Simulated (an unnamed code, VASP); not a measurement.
# One calculation of SiC, two programs

Contents of POSCAR:

```
SiC
1.0
    3.1620000000      0.0000000000      0.0000000000
   -1.5810000000      2.7383723268      0.0000000000
    0.0000000000      0.0000000000     28.0000000000
C Si
1 1
Direct
    0.3333333333      0.6666666667      0.5127500000
    0.6666666667      0.3333333333      0.4872500000
```

Contents of INCAR.step1:

```
SYSTEM = SiC
ALGO = Normal ; DIPOL = 0.5 0.5 0.500
EDIFF = 1E-5 ; ENCUT = 580
GGA = PE ; GGA_COMPAT = .False.
IDIPOL = 3 ; ISMEAR = 0
LASPH = .True. ; LCHARG = .False.
LDIPOL = .True. ; LREAL = .False.
LWAVE = .True. ; NBANDS = 11
NELM = 120 ; NELMDL = -8
PREC = Accurate ; SIGMA = 0.02
```

File INCAR.step2:

```
SYSTEM = SiC
ALGO = Normal ; DIPOL = 0.5 0.5 0.500
EDIFF = 1E-6 ; ENCUT = 580
GGA_COMPAT = .False. ; IDIPOL = 3
ISIF = 2 ; ISMEAR = 0
ISTART = 1 ; LASPH = .True.
LCHARG = .True. ; LDIPOL = .True.
LELF = .True. ; LMIXTAU = .True.
LREAL = .False. ; LVACPOTAV = .True.
LVHAR = .True. ; LWAVE = .False.
METAGGA = R2SCAN ; NBANDS = 11
NELM = 120 ; PREC = Accurate
SIGMA = 0.02
```

KPOINTS

```
k-points
0
Gamma
  9 9 1
  0 0 0
```

Input for the unnamed code:

```yaml
crystal:
  lattice:
    - [3.162, 0.0, 0.0]
    - [-1.581, 2.7383723268, 0.0]
    - [0.0, 0.0, 28.0]
  atoms:
    - { symbol: C, position: [0.3333333333, 0.6666666667, 0.51275] }
    - { symbol: Si, position: [0.6666666667, 0.3333333333, 0.48725] }
  periodic: [true, true, false]
basis:
  ecutwfc: 500
kpoints:
  mp_grid: { grid: [9, 9, 1] }
hamiltonian:
  xc: r2scan
scf:
  occupations: { method: gaussian, width: 0.02 }
output:
  forces: true
  stress: true
  eigenvalues: true
```

Alike in both runs: task single point; functional r2SCAN; k mesh 9 × 9 × 1; occupations gaussian, width 0.02 eV; no spin polarisation.

|  | VASP | unnamed code |
| --- | --- | --- |
| version | VASP 6.6.1 | unnamed code |
| potentials or method | VASP PAW PBE potentials, release 64 (C, Si), cutoff 580 eV | scalar-relativistic, plane waves, PAW |
| valence electrons in the cell | 8 | 8 |

VASP gave:

| Property | Result |
| --- | --- |
| gap on the k mesh at the Fermi level (eV) | 0.99 |
| least direct gap on the mesh (eV) | 1.19 |
| rms of the force components (eV/Å) | 2.828 |

Problem. Which values does the unnamed code return?

Solution. gap on the k mesh at the Fermi level (eV): 1.00; least direct gap on the mesh (eV): 1.20; rms of the force components (eV/Å): 2.825.

VASP's potentials were made for PBE, not for r2SCAN. Atom by atom the forces differ by 0.003 eV/Å (rms over components).

How long it took:

|  | unnamed code | VASP |
| --- | --- | --- |
| wall time | 12 s | not given |
| run on | 1 thread | 1 core |
| processor | Arm Neoverse V1 | Intel Xeon 6975P-C (Granite Rapids) |
| launch command | `dft run input.yaml --threads 1 --pin off --max-ram 3072MiB --backend cpu --events-out ev --progress --plain --runs-dir out` | `mpirun -np 1 vasp_std > vasp.out` |

Each time is that of a single run on a host shared with other jobs, which can slow it. A time includes anything else that the run computed. The unnamed code was a development build.
